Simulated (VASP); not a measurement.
# N2 in VASP: single point with PBE0

Aim: the single point of N2 with PBE0.

Everything below comes from runs of VASP 6.6.1. Logs are shortened: lines on timing, memory, paths and dates and some standing lists are left out, and cuts for length are marked.

**1. The cell of the first run**

The cell holds a molecule in a box, 2 atoms: a = 14.000 Å, b = 14.000 Å, c = 14.000 Å, α = 90.00°, β = 90.00°, γ = 90.00°.

**2. Single point, PBE0**

POSCAR

```
N
1.0
   14.0000000000      0.0000000000      0.0000000000
    0.0000000000     14.0000000000      0.0000000000
    0.0000000000      0.0000000000     14.0000000000
N
2
Direct
    0.5000000000      0.5000000000      0.4607857143
    0.5000000000      0.5000000000      0.5392142857
```

INCAR.step1

```
SYSTEM = N
ALGO = Normal
EDIFF = 1E-5
ENCUT = 520
GGA = PE
GGA_COMPAT = .FALSE.
ISIF = 2
ISMEAR = 0
LASPH = .TRUE.
LCHARG = .FALSE.
LREAL = .FALSE.
LWAVE = .TRUE.
NBANDS = 12
NELM = 120
NELMDL = -8
PREC = Accurate
SIGMA = 0.01
```

INCAR.step2

```
SYSTEM = N
AEXX = 0.25
ALGO = Normal
EDIFF = 1E-6
ENCUT = 520
GGA = PE
GGA_COMPAT = .FALSE.
ISIF = 2
ISMEAR = 0
ISTART = 1
LASPH = .TRUE.
LCHARG = .FALSE.
LHFCALC = .TRUE.
LREAL = .FALSE.
LWAVE = .FALSE.
NBANDS = 12
NELM = 120
PREC = Accurate
PRECFOCK = Normal
SIGMA = 0.01
```

KPOINTS

```
k-points
0
G
  1 1 1
  0 0 0
```

Potentials or basis: VASP PAW PBE potentials, release 64 (N).

Command:

```bash
$ cat potpaw_PBE.64/N/POTCAR > POTCAR
$ cp INCAR.step1 INCAR
$ mpirun -np 1 vasp_gam > vasp.out
$ cp INCAR.step2 INCAR
$ mpirun -np 1 vasp_gam > vasp.out
```

OUTCAR:

```text
SYSTEM = N
   AEXX = 0.25
   EDIFF = 1E-6
   ENCUT = 520
   GGA = PE
   ISIF = 2
   ISMEAR = 0
   ISTART = 1
   LASPH = .TRUE.
   LHFCALC = .TRUE.
   LREAL = .FALSE.
   NELM = 120
   PREC = Accurate
   PRECFOCK = Normal

 ion  position               nearest neighbor table
   1  0.500  0.500  0.461-   2 1.10
   2  0.500  0.500  0.539-   1 1.10

  LATTYP: Found a simple cubic cell.
 ALAT       =    14.0000000000

  Lattice vectors:

 A1 = (  14.0000000000,   0.0000000000,   0.0000000000)
 A2 = (   0.0000000000,  14.0000000000,   0.0000000000)
 A3 = (   0.0000000000,   0.0000000000,  14.0000000000)

Analysis of symmetry for initial positions (statically):
=====================================================================
 Subroutine PRICEL returns:
 Original cell was already a primitive cell.

 Routine SETGRP: Setting up the symmetry group for a
 simple cubic supercell.

 Subroutine GETGRP returns: Found 16 space group operations
 (whereof 16 operations were pure point group operations)
 out of a pool of 48 trial point group operations.

The static configuration has the point symmetry D_4h.

Analysis of symmetry for dynamics (positions and initial velocities):
=====================================================================
 Subroutine PRICEL returns:
 Original cell was already a primitive cell.

 Routine SETGRP: Setting up the symmetry group for a
 simple cubic supercell.

 Subroutine GETGRP returns: Found 16 space group operations
 (whereof 16 operations were pure point group operations)
 out of a pool of 48 trial point group operations.

The dynamic configuration has the point symmetry D_4h.

 Subroutine INISYM returns: Found 16 space group operations
 (whereof 16 operations are pure point group operations),
 and found     1 'primitive' translations

----------------------------------------------------------------------------------------

                                     Primitive cell

  volume of cell :    2744.0000

  direct lattice vectors                    reciprocal lattice vectors
    14.000000000  0.000000000  0.000000000     0.071428571  0.000000000  0.000000000
     0.000000000 14.000000000  0.000000000     0.000000000  0.071428571  0.000000000
     0.000000000  0.000000000 14.000000000     0.000000000  0.000000000  0.071428571

  length of vectors
[... 64 lines left out ...]
   ISIF   =      2    stress and relaxation
   ISYM   =      3    0-nonsym 1-usesym 2-fastsym
   POTIM  = 0.5000    time-step for ionic-motion
   TEBEG  =    0.0;   TEEND  =   0.0 temperature during run
   PSTRESS=    0.0 pullay stress
   NELECT =      10.0000    total number of electrons
   NUPDOWN=      -1.0000    fix difference up-down
   EMIN   =  10.00;   EMAX   =-10.00  energy-range for DOS
   EFERMI =   0.00;   METHOD = LEGACY
   ISMEAR =     0;   SIGMA  =   0.01  broadening in eV -4-tet -1-fermi 0-gaus
   EFERMI_NEDOS =   21; number of points for ismear=-14 and -15
   IALGO  =     38    algorithm
   IMIX   =      1    mixing-type and parameters
     AMIX     =   0.40;   BMIX     =  1.00
     AMIX_MAG =   1.60;   BMIX_MAG =  1.00
  volume/ion in A,a.u.               =    1372.00      9258.71
  Fermi-wavevector in a.u.,A,eV,Ry     =   0.251930  0.476079  0.863545  0.063469
  Thomas-Fermi vector in A             =   1.070271
   LORBIT       =      0    0 simple, 1 ext, 2 COOP (PROOUT), +10 PAW based schemes
   GGA     = PE    functional components
   LHFCALC =     T    Hartree Fock is set to
   PRECFOCK=normal    Normal, Fast or Accurate (Low or Medium for compatibility)
   ENCUT4O =  -1.0   cutoff for four orbital integrals eV
   NKREDX  =     1    reduce k-point grid by
   NKREDY  =     1    reduce k-point grid by
   NKREDZ  =     1    reduce k-point grid by
   AEXX    =    0.2500 exact exchange contribution
   HFSCREEN=    0.0000 screening length (either q_TF or 0.3 A-1)
   HFSCREENC=   0.0000 screening length for correlation (either q_TF or 0.3 A-1)
   ENCUTFOCK=  -1.0 apply spherical cutoff to Coloumb kernel
   IVDW    =     0    specifies the selected vdW correction
   LEPSILON=     F    determine dielectric tensor
   LRPA    =     F    only Hartree local field effects (RPA)
 non-spin polarized calculation
 Gauss-broadening in eV      SIGMA  =   0.01
  energy-cutoff  :      520.00
  volume of cell :     2744.00
 maximum number of plane-waves:     36943
 NGX is ok and might be reduce to   108

 number of electron      10.0000001 magnetization

 Free energy of the ion-electron system (eV)
  ---------------------------------------------------
  ext. energy  EPLUGINS =         0.00000000
  ---------------------------------------------------
  free energy    TOTEN  =       -21.68378295 eV

  energy without entropy =      -21.68378295  energy(sigma->0) =      -21.68378295

 E-fermi : -12.0192     XC(G=0):  -0.2379

 val. band max:      -12.1057568512   @ k =   0.0000   0.0000   0.0000
 cond. band min:      -0.6001199788   @ k =   0.0000   0.0000   0.0000
 fundamental gap:     11.5056368724
 Fermi energy:       -12.0192283871

 k-point     1 :       0.0000    0.0000    0.0000
  band No.  band energies     occupation
      1     -31.6100      2.00000
      2     -15.5767      2.00000
      3     -13.1860      2.00000
      4     -13.1860      2.00000
      5     -12.1058      2.00000
      6      -0.6001      0.00000
      7      -0.6001      0.00000
      8      -0.0900      0.00000
      9       0.6450      0.00000
     10       0.6456      0.00000
     11       0.6515      0.00000
     12       0.6515      0.00000

------------------------ aborting loop because EDIFF is reached ----------------------------------------

  FORCE on cell =-STRESS in cart. coord.  units (eV):
  Direction    XX          YY          ZZ          XY          YZ          ZX
  --------------------------------------------------------------------------------------
  -------------------------------------------------------------------------------------
  Total       -0.0751957     -0.0751957      0.7182654      0.0000000      0.0000000      0.0000000
  in kB       -0.0439056     -0.0439056      0.4193836      0.0000000      0.0000000      0.0000000
  external PRESSURE =       0.1105241 kB  Pullay stress =       0.0000000 kB

 VOLUME and BASIS-vectors are now :
 -----------------------------------------------------------------------------
  energy-cutoff  :      520.00
  volume of cell :     2744.00
      direct lattice vectors                 reciprocal lattice vectors
    14.000000000  0.000000000  0.000000000     0.071428571  0.000000000  0.000000000
     0.000000000 14.000000000  0.000000000     0.000000000  0.071428571  0.000000000
     0.000000000  0.000000000 14.000000000     0.000000000  0.000000000  0.071428571

 POSITION                                       TOTAL-FORCE (eV/Angst)
 -----------------------------------------------------------------------------------
      7.00000      7.00000      6.45100         0.000000     -0.000000     -0.760582
      7.00000      7.00000      7.54900        -0.000000      0.000000      0.760582
 -----------------------------------------------------------------------------------
    total drift:                                0.000000     -0.000000      0.000000

  FREE ENERGIE OF THE ION-ELECTRON SYSTEM (eV)
  ---------------------------------------------------
  free  energy   TOTEN  =       -21.6837829518 eV

  energy  without entropy=      -21.6837829518  energy(sigma->0) =      -21.68378295
```

OUTCAR.step1:

```text
SYSTEM = N
   EDIFF = 1E-5
   ENCUT = 520
   GGA = PE
   ISIF = 2
   ISMEAR = 0
[... 212 lines left out ...]
 -----------------------------------------------------------------------------------
      7.00000      7.00000      6.45100         0.000000     -0.000000     -2.431786
      7.00000      7.00000      7.54900         0.000000      0.000000      2.431786
 -----------------------------------------------------------------------------------
    total drift:                                0.000000      0.000000      0.000000

  FREE ENERGIE OF THE ION-ELECTRON SYSTEM (eV)
  ---------------------------------------------------
  free  energy   TOTEN  =       -16.6338082191 eV

  energy  without entropy=      -16.6338082191  energy(sigma->0) =      -16.63380822
```

Run time: 4.8 min. Hardware: 1 thread of Intel Xeon 8481C, shared host; peak memory 1.7 GiB.

What came out:

* Free energy: -21.6838 eV
* Largest force: 0.761 eV/Å
* Gap between the frontier levels: 11.51 eV

Forces in eV/Å, atoms in the order of the input:
```
N    0.000  0.000 -0.761
N    0.000  0.000  0.761
```

Levels at points of the mesh, in eV from the valence-band top:
```csv
k point,band 1,band 2,band 3,band 4,band 5,band 6,band 7,band 8,band 9,band 10
"(0.00, 0.00, 0.00)",-19.50,-3.47,-1.08,-1.08,0.00,11.51,11.51,12.02,12.75,12.75
```

Caveat: the standard files for N, O and F lose accuracy on very short bonds; the PAW data sets were made with another functional, which shifts forces and pressure a little.
